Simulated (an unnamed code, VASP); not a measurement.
## BN: VASP beside the unnamed code

Contents of POSCAR:

```
BN
1.0
   -2.5439665234      0.0000000000      0.0000000000
   -1.2719832617     -2.2031396357      0.0000000000
   -0.5087933047      0.0000000000     12.6232348039
B N
6 6
Direct
    0.6208433606      0.6666666667      0.2291165303
    0.5541766939      0.6666666667      0.5624498636
    0.4875100273      0.6666666667      0.8957831970
    0.3208433606      0.3333333333      0.0624498636
    0.2541766939      0.3333333333      0.3957831970
    0.1875100273      0.3333333333      0.7291165303
    0.6458166394      0.6666666667      0.1042501364
    0.5791499727      0.6666666667      0.4375834697
    0.5124833061      0.6666666667      0.7709168030
    0.1458166394      0.3333333333      0.9375834697
    0.2791499727      0.3333333333      0.2709168030
    0.2124833061      0.3333333333      0.6042501364
```

INCAR.step1

```
SYSTEM = BN
  PREC = Accurate
  ENCUT = 520
  ISMEAR = 0
  SIGMA = 0.05
  LREAL = .FALSE.
  LASPH = .TRUE.
  NELM = 100
  NBANDS = 36
  GGA = PE
  ALGO = Normal
  EDIFF = 1E-4
  LWAVE = .TRUE.
  LCHARG = .FALSE.
```

INCAR.step2

```
SYSTEM = BN
  PREC = Accurate
  ENCUT = 520
  EDIFF = 1E-7
  ISMEAR = 0
  SIGMA = 0.05
  LREAL = .FALSE.
  LASPH = .TRUE.
  NELM = 100
  ALGO = Normal
  ISIF = 2
  LWAVE = .FALSE.
  LCHARG = .FALSE.
  METAGGA = R2SCAN
  LMIXTAU = .TRUE.
  NBANDS = 36
  ISTART = 1
```

Contents of KPOINTS:

```
regular mesh
0
G
  10 10 2
  0 0 0
```

Input for the unnamed code:

```yaml
crystal:
  lattice:
    - [-2.5439665234, 0.0, 0.0]
    - [-1.2719832617, -2.2031396357, 0.0]
    - [-0.5087933047, 0.0, 12.6232348039]
  atoms:
    - { symbol: B, position: [0.6208433606, 0.6666666667, 0.2291165303] }
    - { symbol: B, position: [0.5541766939, 0.6666666667, 0.5624498636] }
    - { symbol: B, position: [0.4875100273, 0.6666666667, 0.895783197] }
    - { symbol: B, position: [0.3208433606, 0.3333333333, 0.0624498636] }
    - { symbol: B, position: [0.2541766939, 0.3333333333, 0.395783197] }
    - { symbol: B, position: [0.1875100273, 0.3333333333, 0.7291165303] }
    - { symbol: "N", position: [0.6458166394, 0.6666666667, 0.1042501364] }
    - { symbol: "N", position: [0.5791499727, 0.6666666667, 0.4375834697] }
    - { symbol: "N", position: [0.5124833061, 0.6666666667, 0.770916803] }
    - { symbol: "N", position: [0.1458166394, 0.3333333333, 0.9375834697] }
    - { symbol: "N", position: [0.2791499727, 0.3333333333, 0.270916803] }
    - { symbol: "N", position: [0.2124833061, 0.3333333333, 0.6042501364] }
basis:
  ecutwfc: 500
kpoints:
  mp_grid: { grid: [10, 10, 2] }
hamiltonian:
  xc: r2scan
scf:
  occupations: { method: gaussian, width: 0.05 }
output:
  forces: true
  stress: true
  eigenvalues: true
```

Alike in both runs: task single point; functional r2SCAN; k mesh 10 × 10 × 2; occupations gaussian, width 0.05 eV; no spin polarisation.

|  | VASP | unnamed code |
| --- | --- | --- |
| version | VASP 6.6.1 | unnamed code |
| potentials or method | VASP PAW PBE potentials, release 64 (B, N) | scalar-relativistic, plane waves, PAW |
| plane-wave cutoff (eV) | 520 | 500 |
| valence electrons in the cell | 48 | 48 |

The unnamed code gave:

- gap on the k mesh at the Fermi level (eV): 5.52
- least direct gap on the mesh (eV): 7.76
- pressure (GPa): 0.0
- traceless stress, the component that is largest in VASP (GPa): 12.62
- rms of the force components (eV/Å): 0.621

Task: Which values does VASP return?

Result: gap on the k mesh at the Fermi level (eV): 5.51; least direct gap on the mesh (eV): 7.75; pressure (GPa): 1.1; traceless stress, the component that is largest in VASP (GPa): 12.59; rms of the force components (eV/Å): 0.617.

VASP's potentials were made for PBE, not for r2SCAN. Atom by atom the forces differ by 0.006 eV/Å (rms over components). With one functional, cell and mesh, what is left measures potentials, basis and numerics.

Cost of the runs:

|  | VASP | unnamed code |
| --- | --- | --- |
| wall time | not given | 12 s |
| run on | 1 core | 2 threads |
| processor | virtual AMD Turin | Intel Xeon 6975P-C (Granite Rapids) |
| launch command | `mpirun -np 1 vasp_std > vasp.out` | `dft run input.yaml --threads 2 --pin off --max-ram 5120MiB --backend cpu --events-out ev --progress --plain --runs-dir out` |

Each time is that of a single run on a host shared with other jobs, which can slow it. A time includes anything else that the run computed. The unnamed code was a development build.
